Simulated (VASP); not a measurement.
# SnTe (Fm-3m) in VASP: notebook

The runs below take SnTe through single point, relaxation of cell and atoms, with PBE+D3(BJ).

All numbers are computed with VASP 6.6.1; they aren't measurements. Logs are shortened: lines on timing, memory, paths and dates and some standing lists are left out, and cuts for length are marked.

## (1) The cell of the first run

Symmetry: Fm-3m, No. 225, cubic system. Conventional cell: a = 6.309 Å, b = 6.309 Å, c = 6.309 Å, α = 90.00°, β = 90.00°, γ = 90.00°. Within 4.2 Å of Sn (site symmetry m-3m) lie 6 Te at 3.15 Å. Te (site symmetry m-3m) has 6 Sn at 3.15 Å within 4.2 Å.

## (2) Single point, PBE+D3(BJ)

INCAR reads:

```
PREC = Accurate
ENCUT = 500
EDIFF = 1E-6
ISMEAR = 0
SIGMA = 0.1
LREAL = False
LASPH = True
NELM = 120
ALGO = Normal
ISIF = 2
LWAVE = False
LCHARG = True
GGA = PE
IVDW = 12
LELF = True
LVHAR = True
NBANDS = 17
GGA_COMPAT = False
```

KPOINTS reads:

```
Automatic mesh
0
Gamma
  12 12 12
```

POSCAR reads:

```
SnTe
1.0
    0.0000000000      3.1546262175      3.1546262175
    3.1546262175      0.0000000000      3.1546262175
    3.1546262175      3.1546262175      0.0000000000
Sn Te
1 1
Direct
    0.0000000000      0.0000000000      0.0000000000
    0.5000000000      0.5000000000      0.5000000000
```

Potentials or basis: VASP PAW PBE potentials, release 64 (Sn_d, Te).

The run is started by

```sh
> cat potpaw_PBE.64/Sn_d/POTCAR potpaw_PBE.64/Te/POTCAR > POTCAR
> mpirun -np 1 vasp_std > vasp.out
```

OUTCAR:

```text
PREC = Accurate
   ENCUT = 500
   EDIFF = 1E-6
   ISMEAR = 0
   LREAL = False
   LASPH = True
   NELM = 120
   ISIF = 2
   GGA = PE
   IVDW = 12
 IVDW          = 12

 ion  position               nearest neighbor table
   1  0.000  0.000  0.000-   2 3.15   2 3.15   2 3.15   2 3.15   2 3.15   2 3.15
   2  0.500  0.500  0.500-   1 3.15   1 3.15   1 3.15   1 3.15   1 3.15   1 3.15

  LATTYP: Found a face centered cubic cell.
 ALAT       =     6.3092524350

  Lattice vectors:

 A1 = (   0.0000000000,   3.1546262175,   3.1546262175)
 A2 = (   3.1546262175,   0.0000000000,   3.1546262175)
 A3 = (   3.1546262175,   3.1546262175,   0.0000000000)

Analysis of symmetry for initial positions (statically):
=====================================================================
 Subroutine PRICEL returns:
 Original cell was already a primitive cell.

 Routine SETGRP: Setting up the symmetry group for a
 face centered cubic supercell.

 Subroutine GETGRP returns: Found 48 space group operations
 (whereof 48 operations were pure point group operations)
 out of a pool of 48 trial point group operations.

The static configuration has the point symmetry O_h .

Analysis of symmetry for dynamics (positions and initial velocities):
=====================================================================
 Subroutine PRICEL returns:
 Original cell was already a primitive cell.

 Routine SETGRP: Setting up the symmetry group for a
 face centered cubic supercell.

 Subroutine GETGRP returns: Found 48 space group operations
 (whereof 48 operations were pure point group operations)
 out of a pool of 48 trial point group operations.

The dynamic configuration has the point symmetry O_h .

 Subroutine INISYM returns: Found 48 space group operations
 (whereof 48 operations are pure point group operations),
 and found     1 'primitive' translations

----------------------------------------------------------------------------------------

                                     Primitive cell

  volume of cell :      62.7876

  direct lattice vectors                    reciprocal lattice vectors
     0.000000000  3.154626218  3.154626218    -0.158497383  0.158497383  0.158497383
     3.154626218  0.000000000  3.154626218     0.158497383 -0.158497383  0.158497383
     3.154626218  3.154626218  0.000000000     0.158497383  0.158497383 -0.158497383

  length of vectors
     4.461315181  4.461315181  4.461315181     0.274525520  0.274525520  0.274525520

  position of ions in fractional coordinates (direct lattice)
     0.000000000  0.000000000  0.000000000
     0.500000000  0.500000000  0.500000000

  ion indices of the primitive-cell ions
   primitive index   ion index
                 1           1
                 2           2

----------------------------------------------------------------------------------------

 KPOINTS: Automatic mesh

Automatic generation of k-mesh.
 Grid dimensions read from file:
 generate k-points for:   12   12   12

 Generating k-lattice:

  Cartesian coordinates                     Fractional coordinates (reciprocal lattice)
    -0.013208115  0.013208115  0.013208115     0.083333333  0.000000000  0.000000000
     0.013208115 -0.013208115  0.013208115     0.000000000  0.083333333  0.000000000
     0.013208115  0.013208115 -0.013208115     0.000000000  0.000000000  0.083333333

  Length of vectors
     0.022877127  0.022877127  0.022877127

  Shift w.r.t. Gamma in fractional coordinates (k-lattice)
     0.000000000  0.000000000  0.000000000

 Subroutine IBZKPT returns following result:
 ===========================================

 Found     72 irreducible k-points:

 Following reciprocal coordinates:
            Coordinates               Weight
  0.000000  0.000000  0.000000      1.000000
  0.083333  0.000000  0.000000      8.000000
  0.166667  0.000000  0.000000      8.000000
  0.250000  0.000000  0.000000      8.000000
  0.333333  0.000000  0.000000      8.000000
  0.416667  0.000000  0.000000      8.000000
[... 16 lines left out ...]
  0.500000  0.166667  0.000000     24.000000
 -0.416667  0.166667  0.000000     24.000000
 [... further k-points ...]
   k-points           NKPTS =     72   k-points in BZ     NKDIM =     72   number of bands    NBANDS=     17
   number of dos      NEDOS =    301   number of ions     NIONS =      2
   total plane-waves  NPLWV =  46656
   dimension x,y,z NGX =    36 NGY =   36 NGZ =   36
   dimension x,y,z NGXF=    72 NGYF=   72 NGZF=   72
   ions per type =               1   1
   NGX,Y,Z   is equivalent  to a cutoff of  13.41, 13.41, 13.41 a.u.
   NGXF,Y,Z  is equivalent  to a cutoff of  26.83, 26.83, 26.83 a.u.
 SYSTEM =  unknown system
   PREC   = accura    normal or accurate (medium, high low for compatibility)
   ISTART =      0    job   : 0-new  1-cont  2-samecut
   ICHARG =      2    charge: 1-file 2-atom 10-const
   ISPIN  =      1    spin polarized calculation?
   LNONCOLLINEAR =      F non collinear calculations
   LSORBIT =      F    spin-orbit coupling
   LASPH  =      T    aspherical Exc in radial PAW
   ENCUT  =  500.0 eV  36.75 Ry    6.06 a.u.   8.13  8.13  8.13*2*pi/ulx,y,z
   NELM   =    120;   NELMIN=  2; NELMDL= -5     # of ELM steps
   EDIFF  = 0.1E-05   stopping-criterion for ELM
   LREAL  =      F    real-space projection
   EDIFFG = 0.1E-04   stopping-criterion for IOM
   NSW    =      0    number of steps for IOM
   IBRION =     -1    ionic relax: 0-MD 1-quasi-New 2-CG
   NFREE  =      0    steps in history (QN), initial steepest desc. (CG)
   ISIF   =      2    stress and relaxation
   ISYM   =      2    0-nonsym 1-usesym 2-fastsym
   POTIM  = 0.5000    time-step for ionic-motion
   TEBEG  =    0.0;   TEEND  =   0.0 temperature during run
   PSTRESS=    0.0 pullay stress
   NELECT =      20.0000    total number of electrons
   NUPDOWN=      -1.0000    fix difference up-down
   EMIN   =  10.00;   EMAX   =-10.00  energy-range for DOS
   EFERMI =   0.00;   METHOD = LEGACY
   ISMEAR =     0;   SIGMA  =   0.10  broadening in eV -4-tet -1-fermi 0-gaus
   EFERMI_NEDOS =   21; number of points for ismear=-14 and -15
   IALGO  =     38    algorithm
   IMIX   =      4    mixing-type and parameters
     AMIX     =   0.40;   BMIX     =  1.00
     AMIX_MAG =   1.60;   BMIX_MAG =  1.00
  volume/ion in A,a.u.               =      31.39       211.86
  Fermi-wavevector in a.u.,A,eV,Ry     =   1.118048  2.112803 17.007694  1.250030
  Thomas-Fermi vector in A             =   2.254675
   LORBIT       =      0    0 simple, 1 ext, 2 COOP (PROOUT), +10 PAW based schemes
   GGA     = PE    functional components
   LHFCALC =     F    Hartree Fock is set to
   AEXX    =    0.0000 exact exchange contribution
   IVDW    =    12    specifies the selected vdW correction
   LEPSILON=     F    determine dielectric tensor
   LRPA    =     F    only Hartree local field effects (RPA)
 non-spin polarized calculation
 Gauss-broadening in eV      SIGMA  =   0.10
  energy-cutoff  :      500.00
  volume of cell :       62.79
 maximum number of plane-waves:      1639
 NGX is ok and might be reduce to    36

 number of electron      19.9999999 magnetization

 Free energy of the ion-electron system (eV)
  ---------------------------------------------------
  ext. energy  EPLUGINS =         0.00000000
  ---------------------------------------------------
  free energy    TOTEN  =        -7.54616659 eV

  energy without entropy =       -7.54594725  energy(sigma->0) =       -7.54605692

 E-fermi :   6.9712     XC(G=0):  -9.4774

 val. band max:        6.9288751349   @ k =   0.5000   0.0000   0.0000
 cond. band min:       7.0136238917   @ k =   0.5000   0.0000   0.0000
 fundamental gap:      0.0847487568
 Fermi energy:         6.9711620941

 k-point     1 :       0.0000    0.0000    0.0000
  band No.  band energies     occupation
      1     -14.9856      2.00000
      2     -14.9856      2.00000
      3     -14.9801      2.00000
      4     -14.9801      2.00000
      5     -14.9801      2.00000
      6      -5.8640      2.00000
[... 9 lines left out ...]
     16      11.6702      0.00000
     17      13.7527      0.00000

 k-point     2 :       0.0833    0.0000    0.0000
  band No.  band energies     occupation
      1     -14.9858      2.00000
      2     -14.9858      2.00000
      3     -14.9800      2.00000
      4     -14.9797      2.00000
      5     -14.9797      2.00000
      6      -5.8054      2.00000
[... 9 lines left out ...]
     16      11.8170      0.00000
     17      14.2256      0.00000

 k-point     3 :       0.1667    0.0000    0.0000
  band No.  band energies     occupation
      1     -14.9867      2.00000
      2     -14.9867      2.00000
      3     -14.9797      2.00000
      4     -14.9786      2.00000
      5     -14.9786      2.00000
      6      -5.6339      2.00000
[... 9 lines left out ...]
     16      12.2271      0.00000
     17      15.3156      0.00000

 k-point     4 :       0.2500    0.0000    0.0000
  band No.  band energies     occupation
      1     -14.9880      2.00000
      2     -14.9880      2.00000
      3     -14.9793      2.00000
      4     -14.9768      2.00000
      5     -14.9768      2.00000
      6      -5.3649      2.00000
[... 9 lines left out ...]
     16      12.8769      0.00000
     17      16.7029      0.00000

 k-point     5 :       0.3333    0.0000    0.0000
  band No.  band energies     occupation
      1     -14.9893      2.00000
      2     -14.9893      2.00000
      3     -14.9789      2.00000
      4     -14.9750      2.00000
      5     -14.9750      2.00000
      6      -5.0354      2.00000
[... 9 lines left out ...]
     16      13.7446      0.00000
     17      17.5989      0.00000

 k-point     6 :       0.4167    0.0000    0.0000
  band No.  band energies     occupation
      1     -14.9904      2.00000
      2     -14.9904      2.00000
      3     -14.9786      2.00000
      4     -14.9737      2.00000
      5     -14.9737      2.00000
      6      -4.7278      2.00000
[... 9 lines left out ...]
     16      14.7980      0.00000
     17      16.6287      0.00000

 k-point     7 :       0.5000    0.0000    0.0000
  band No.  band energies     occupation
      1     -14.9907      2.00000
      2     -14.9907      2.00000
      3     -14.9785      2.00000
      4     -14.9732      2.00000
      5     -14.9732      2.00000
      6      -4.5915      2.00000
[... 9 lines left out ...]
     16      15.7501      0.00000
     17      15.7501      0.00000

 k-point     8 :       0.0833    0.0833    0.0000
  band No.  band energies     occupation
      1     -14.9865      2.00000
      2     -14.9853      2.00000
      3     -14.9803      2.00000
      4     -14.9794      2.00000
      5     -14.9794      2.00000
      6      -5.7859      2.00000
[... 9 lines left out ...]
     16      12.0753      0.00000
     17      13.8413      0.00000
[... 203 lines left out ...]
      1     -14.9893      2.00000
      2     -14.9844      2.00000
      3     -14.9810      2.00000
      4     -14.9775      2.00000
      5     -14.9775      2.00000
      6      -5.5587      2.00000
[... 9 lines left out ...]
     16      13.0964      0.00000
     17      14.0806      0.00000

 k-point    20 :       0.2500    0.1667    0.0000
  band No.  band energies     occupation
      1     -14.9911      2.00000
      2     -14.9844      2.00000
      3     -14.9811      2.00000
      4     -14.9763      2.00000
      5     -14.9760      2.00000
      6      -5.3616      2.00000
[... 9 lines left out ...]
     16      13.7586      0.00000
     17      14.7250      0.00000

 k-point    21 :       0.3333    0.1667    0.0000
  band No.  band energies     occupation
      1     -14.9926      2.00000
      2     -14.9853      2.00000
      3     -14.9806      2.00000
      4     -14.9752      2.00000
      5     -14.9743      2.00000
      6      -5.0838      2.00000
[... 9 lines left out ...]
     16      14.5875      0.00000
     17      15.9600      0.00000

 k-point    22 :       0.4167    0.1667    0.0000
  band No.  band energies     occupation
      1     -14.9934      2.00000
      2     -14.9867      2.00000
      3     -14.9795      2.00000
      4     -14.9745      2.00000
      5     -14.9729      2.00000
      6      -4.7747      2.00000
[... 9 lines left out ...]
     16      15.5881      0.00000
     17      16.4927      0.00000

 k-point    23 :       0.5000    0.1667    0.0000
  band No.  band energies     occupation
      1     -14.9934      2.00000
      2     -14.9881      2.00000
      3     -14.9783      2.00000
      4     -14.9742      2.00000
      5     -14.9725      2.00000
      6      -4.5329      2.00000
[... 9 lines left out ...]
     16      15.8426      0.00000
     17      16.3596      0.00000

 k-point    24 :      -0.4167    0.1667    0.0000
  band No.  band energies     occupation
      1     -14.9925      2.00000
      2     -14.9891      2.00000
      3     -14.9775      2.00000
      4     -14.9742      2.00000
      5     -14.9730      2.00000
      6      -4.4913      2.00000
[... 9 lines left out ...]
     16      14.6807      0.00000
     17      17.2485      0.00000

 [... further k-points ...]

------------------------ aborting loop because EDIFF is reached ----------------------------------------

 Edisp (eV)   -0.79884

 E8    (eV) :    -0.3765

  FORCE on cell =-STRESS in cart. coord.  units (eV):
  Direction    XX          YY          ZZ          XY          YZ          ZX
  --------------------------------------------------------------------------------------
  -------------------------------------------------------------------------------------
  Total      -0.02686    -0.02686    -0.02686     0.00000     0.00000     0.00000
  in kB      -0.68541    -0.68541    -0.68541     0.00000     0.00000     0.00000
  external pressure =       -0.69 kB  Pullay stress =        0.00 kB

 VOLUME and BASIS-vectors are now :
 -----------------------------------------------------------------------------
  energy-cutoff  :      500.00
  volume of cell :       62.79
      direct lattice vectors                 reciprocal lattice vectors
     0.000000000  3.154626218  3.154626218    -0.158497383  0.158497383  0.158497383
     3.154626218  0.000000000  3.154626218     0.158497383 -0.158497383  0.158497383
     3.154626218  3.154626218  0.000000000     0.158497383  0.158497383 -0.158497383

 POSITION                                       TOTAL-FORCE (eV/Angst)
 -----------------------------------------------------------------------------------
      0.00000      0.00000      0.00000        -0.000000     -0.000000     -0.000000
      3.15463      3.15463      3.15463         0.000000      0.000000      0.000000
 -----------------------------------------------------------------------------------
    total drift:                               -0.000000      0.000000      0.000000

  FREE ENERGIE OF THE ION-ELECTRON SYSTEM (eV)
  ---------------------------------------------------
  free  energy   TOTEN  =        -8.3450113490 eV

  energy  without entropy=       -8.3447920062  energy(sigma->0) =       -8.34490168
```

It took 54 s on 1 thread of Intel Xeon 8481C, shared host; peak memory 0.25 GiB.

Results:

- Free energy: -8.3450 eV
- Pressure: -0.1 GPa
- Band gap on the k mesh: 0.08 eV
- Dispersion energy per atom: -0.399 eV

Caveat: semilocal functionals underestimate gaps, and a narrow one can read as zero; spin-orbit coupling is left out, which moves the levels of the heavy elements. A k mesh can miss the band edges.

[end of part 1 of 3]
